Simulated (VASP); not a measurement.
# LiTaO3 (R3c) in VASP: single point with PBE

Aim: the single point of LiTaO3 with PBE.

All numbers are computed with VASP 6.6.1; they aren't measurements. Logs are shortened: lines on timing, memory, paths and dates and some standing lists are left out, and cuts for length are marked.

### Step 1. The cell of the first run

The structure is trigonal, space group R3c (No. 161). Conventional cell: a = 5.154 Å, b = 5.154 Å, c = 13.783 Å, α = 90.00°, β = 90.00°, γ = 120.00°. Li (site symmetry 3) has 6 O at 2.03 to 2.29 Å within 2.7 Å. Ta (site symmetry 3) has 6 O at 1.92 to 2.08 Å within 2.5 Å. Within 2.5 Å of O (site symmetry 1) lie 2 Ta at 1.92 to 2.08 Å and 2 Li at 2.03 to 2.29 Å.

### Step 2. Single point, PBE

Contents of INCAR:

```
SYSTEM = LiTaO3
ALGO = Normal ; EDIFF = 1E-6
ENCUT = 750 ; GGA = PE
GGA_COMPAT = .False. ; ISIF = 2
ISMEAR = -1 ; LASPH = .True.
LCHARG = .True. ; LELF = .True.
LREAL = .False. ; LVHAR = .True.
LWAVE = .False. ; NBANDS = 43
NELM = 120 ; PREC = Accurate
SIGMA = 0.02
```

Contents of KPOINTS:

```
k-points
0
Gamma
  5 5 5
  0 0 0
```

Contents of POSCAR:

```
LiTaO3
1.0
    2.5770000000      1.4878316437      4.5943333333
   -2.5770000000      1.4878316437      4.5943333333
    0.0000000000     -2.9756632874      4.5943333333
Li Ta O
2 2 6
Direct
    0.2823595015      0.2823595015      0.2823595015
    0.7823595015      0.7823595015      0.7823595015
    0.0004188987      0.0004188987      0.0004188987
    0.5004188987      0.5004188987      0.5004188987
    0.1148270733      0.3680084404      0.7254860861
    0.7254860861      0.1148270733      0.3680084404
    0.3680084404      0.7254860861      0.1148270733
    0.2254860861      0.8680084404      0.6148270733
    0.8680084404      0.6148270733      0.2254860861
    0.6148270733      0.2254860861      0.8680084404
```

Potentials or basis: VASP PAW PBE potentials, release 64 (Li_sv, Ta_pv, O).

On the command line:

```
$ cat potpaw_PBE.64/Li_sv/POTCAR potpaw_PBE.64/Ta_pv/POTCAR potpaw_PBE.64/O/POTCAR > POTCAR
$ mpirun -np 1 vasp_std > vasp.out
```

OUTCAR:

```text
SYSTEM = LiTaO3
   EDIFF = 1E-6
   ENCUT = 750
   GGA = PE
   ISIF = 2
   ISMEAR = -1
   LASPH = .True.
   LREAL = .False.
   NELM = 120
   PREC = Accurate

 ion  position               nearest neighbor table
   1  0.282  0.282  0.282-   8 2.03  10 2.03   9 2.03   4 3.01   3 3.06   3 3.06   3 3.06
   2  0.782  0.782  0.782-   7 2.03   6 2.03   5 2.03   3 3.01   4 3.06   4 3.06   4 3.06
   3  0.000  0.000  0.000-   5 1.92   6 1.92   7 1.92   9 2.08   8 2.08  10 2.08   2 3.01   1 3.06
                             1 3.06   1 3.06
   4  0.500  0.500  0.500-   9 1.92  10 1.92   8 1.92   5 2.08   7 2.08   6 2.08   1 3.01   2 3.06
                             2 3.06   2 3.06
   5  0.115  0.368  0.725-   3 1.92   2 2.03   4 2.08
   6  0.725  0.115  0.368-   3 1.92   2 2.03   4 2.08
   7  0.368  0.725  0.115-   3 1.92   2 2.03   4 2.08
   8  0.225  0.868  0.615-   4 1.92   1 2.03   3 2.08
   9  0.868  0.615  0.225-   4 1.92   1 2.03   3 2.08
  10  0.615  0.225  0.868-   4 1.92   1 2.03   3 2.08

  LATTYP: Found a trigonal (rhomboedric) cell.
 ALAT       =     5.4737985693
 COS(alpha) =     0.5567168643

  Lattice vectors:

 A1 = (   2.5770000000,   1.4878316437,   4.5943333333)
 A2 = (  -2.5770000000,   1.4878316437,   4.5943333333)
 A3 = (   0.0000000000,  -2.9756632874,   4.5943333333)

Analysis of symmetry for initial positions (statically):
=====================================================================
 Subroutine PRICEL returns:
 Original cell was already a primitive cell.

 Routine SETGRP: Setting up the symmetry group for a
 trigonal (rhombohedral) supercell.

 Subroutine GETGRP returns: Found  6 space group operations
 (whereof  3 operations were pure point group operations)
 out of a pool of 12 trial point group operations.

The static configuration has the point symmetry C_3 .
 The point group associated with its full space group is C_3v.

Analysis of symmetry for dynamics (positions and initial velocities):
=====================================================================
 Subroutine PRICEL returns:
 Original cell was already a primitive cell.

 Routine SETGRP: Setting up the symmetry group for a
 trigonal (rhombohedral) supercell.

 Subroutine GETGRP returns: Found  6 space group operations
 (whereof  3 operations were pure point group operations)
 out of a pool of 12 trial point group operations.

The dynamic configuration has the point symmetry C_3 .
 The point group associated with its full space group is C_3v.

[... 116 lines left out ...]
   POTIM  = 0.5000    time-step for ionic-motion
   TEBEG  =    0.0;   TEEND  =   0.0 temperature during run
   PSTRESS=    0.0 pullay stress
   NELECT =      64.0000    total number of electrons
   NUPDOWN=      -1.0000    fix difference up-down
   EMIN   =  10.00;   EMAX   =-10.00  energy-range for DOS
   EFERMI =   0.00;   METHOD = LEGACY
   ISMEAR =    -1;   SIGMA  =   0.02  broadening in eV -4-tet -1-fermi 0-gaus
   EFERMI_NEDOS =   21; number of points for ismear=-14 and -15
   IALGO  =     38    algorithm
   IMIX   =      4    mixing-type and parameters
     AMIX     =   0.40;   BMIX     =  1.00
     AMIX_MAG =   1.60;   BMIX_MAG =  1.00
  volume/ion in A,a.u.               =      10.57        71.32
  Fermi-wavevector in a.u.,A,eV,Ry     =   1.385014  2.617297 26.099564  1.918264
  Thomas-Fermi vector in A             =   2.509464
   LORBIT       =      0    0 simple, 1 ext, 2 COOP (PROOUT), +10 PAW based schemes
   GGA     = PE    functional components
   LHFCALC =     F    Hartree Fock is set to
   AEXX    =    0.0000 exact exchange contribution
   IVDW    =     0    specifies the selected vdW correction
   LEPSILON=     F    determine dielectric tensor
   LRPA    =     F    only Hartree local field effects (RPA)
 non-spin polarized calculation
  energy-cutoff  :      750.00
  volume of cell :      105.69
 maximum number of plane-waves:      4953
 NGX is ok and might be reduce to    50
   NGX = 25   NGY = 25   NGZ = 25

 number of electron      63.9999999 magnetization

 Free energy of the ion-electron system (eV)
  ---------------------------------------------------
  ext. energy  EPLUGINS =         0.00000000
  ---------------------------------------------------
  free energy    TOTEN  =       -84.39138128 eV

  energy without entropy =      -84.39138128  energy(sigma->0) =      -84.39138128

 E-fermi :   2.1875     XC(G=0): -10.8729

 val. band max:        1.7426976629   @ k =   0.2000   0.2000   0.2000
 cond. band min:       5.5954415555   @ k =   0.0000   0.0000   0.0000
 fundamental gap:      3.8527438926
 Fermi energy:         2.1875489514

 k-point     1 :       0.0000    0.0000    0.0000
  band No.  band energies     occupation
      1     -40.8337      2.00000
      2     -40.8309      2.00000
      3     -31.9563      2.00000
      4     -31.9563      2.00000
      5     -31.9303      2.00000
      6     -31.8455      2.00000
[... 863 lines left out ...]
     42      11.6876      0.00000
     43      11.7557      0.00000

------------------------ aborting loop because EDIFF is reached ----------------------------------------

  FORCE on cell =-STRESS in cart. coord.  units (eV):
  Direction    XX          YY          ZZ          XY          YZ          ZX
  --------------------------------------------------------------------------------------
  -------------------------------------------------------------------------------------
  Total        2.1998610      2.1998610      2.7794459     -0.0000000     -0.0000000      0.0000000
  in kB       33.3475445     33.3475445     42.1334334     -0.0000000     -0.0000000      0.0000000
  external PRESSURE =      36.2761741 kB  Pullay stress =       0.0000000 kB

 VOLUME and BASIS-vectors are now :
 -----------------------------------------------------------------------------
  energy-cutoff  :      750.00
  volume of cell :      105.69
      direct lattice vectors                 reciprocal lattice vectors
     2.577000000  1.487831644  4.594333333     0.194024059  0.112019843  0.072553145
    -2.577000000  1.487831644  4.594333333    -0.194024059  0.112019843  0.072553145
     0.000000000 -2.975663287  4.594333333     0.000000000 -0.224039685  0.072553145

 POSITION                                       TOTAL-FORCE (eV/Angst)
 -----------------------------------------------------------------------------------
      0.00000      0.00000      3.89176        -0.000000      0.000000      0.007360
      0.00000      0.00000     10.78326        -0.000000      0.000000      0.007360
      0.00000      0.00000      0.00577        -0.000000      0.000000     -0.104686
      0.00000      0.00000      6.89727        -0.000000      0.000000     -0.104686
     -0.65245     -1.44042      5.55143        -0.037008      0.033669      0.032442
      1.57367      0.15518      5.55143        -0.010654     -0.048885      0.032442
     -0.92122      1.28525      5.55143         0.047662      0.015216      0.032442
     -1.65578     -0.20258      7.84860        -0.047662      0.015216      0.032442
      0.65245      1.53524      7.84860         0.037008      0.033669      0.032442
      1.00333     -1.33266      7.84860         0.010654     -0.048885      0.032442
 -----------------------------------------------------------------------------------
    total drift:                                0.000000     -0.000000     -0.000417

  FREE ENERGIE OF THE ION-ELECTRON SYSTEM (eV)
  ---------------------------------------------------
  free  energy   TOTEN  =       -84.3913812779 eV

  energy  without entropy=      -84.3913812779  energy(sigma->0) =      -84.39138128
```

OSZICAR:

```text
N       E                     dE             d eps       ncg     rms          rms(c)
DAV:   1     0.696908512320E+03    0.69691E+03   -0.41887E+04  1634   0.205E+03
DAV:   2    -0.394536520813E+02   -0.73636E+03   -0.70104E+03  1952   0.514E+02
DAV:   3    -0.964153653611E+02   -0.56962E+02   -0.56509E+02  2044   0.138E+02
DAV:   4    -0.101151476999E+03   -0.47361E+01   -0.47230E+01  3076   0.232E+01
DAV:   5    -0.101300498744E+03   -0.14902E+00   -0.14897E+00  2068   0.427E+00    0.490E+01
DAV:   6    -0.845974372886E+02    0.16703E+02   -0.68279E+01  1921   0.473E+01    0.174E+01
DAV:   7    -0.844981146573E+02    0.99323E-01   -0.42037E+00  1948   0.105E+01    0.125E+01
DAV:   8    -0.844375390260E+02    0.60576E-01   -0.97277E-01  2006   0.646E+00    0.450E+00
DAV:   9    -0.843923606076E+02    0.45178E-01   -0.10868E-01  1910   0.213E+00    0.574E-01
DAV:  10    -0.843913918153E+02    0.96879E-03   -0.35309E-02  2340   0.956E-01    0.142E-01
DAV:  11    -0.843912768336E+02    0.11498E-03   -0.32902E-03  1940   0.292E-01    0.625E-02
DAV:  12    -0.843914026445E+02   -0.12581E-03   -0.47460E-04  2305   0.134E-01    0.549E-02
DAV:  13    -0.843913802851E+02    0.22359E-04   -0.95817E-05  1972   0.645E-02    0.574E-03
DAV:  14    -0.843913818541E+02   -0.15690E-05   -0.68450E-06  1972   0.176E-02    0.124E-02
DAV:  15    -0.843913812779E+02    0.57619E-06   -0.15547E-06  1516   0.974E-03
   1 F= -.84391381E+02 E0= -.84391381E+02  d E =-.105256E-10
```

Wall time 5.6 min (1 thread of Oxide Virtual Turin-like, shared host); peak memory 0.38 GiB.

Results:

| Quantity | Value |
| --- | --- |
| Free energy | -84.3914 eV |
| Pressure | 3.6 GPa |
| Largest force | 0.105 eV/Å |
| Band gap on the k mesh | 3.85 eV (least direct gap 3.87 eV) |

Forces on the atoms (eV/Å):
```
Li   0.000  0.000  0.007
Li   0.000  0.000  0.007
Ta   0.000  0.000 -0.105
Ta   0.000  0.000 -0.105
O   -0.037  0.034  0.032
O   -0.011 -0.049  0.032
O    0.048  0.015  0.032
O   -0.048  0.015  0.032
O    0.037  0.034  0.032
O    0.011 -0.049  0.032
```

Levels at points of the mesh, in eV from the valence-band top:
```
           k point  band 29  band 30  band 31  band 32  band 33  band 34  band 35  band 36
(0.00, 0.00, 0.00)    -0.48    -0.32    -0.02    -0.02     3.85     3.85     4.16     5.79
```

Caveat: the cell stands under pressure; spin-orbit coupling is left out, which moves the levels of the heavy elements. A k mesh can miss the band edges.
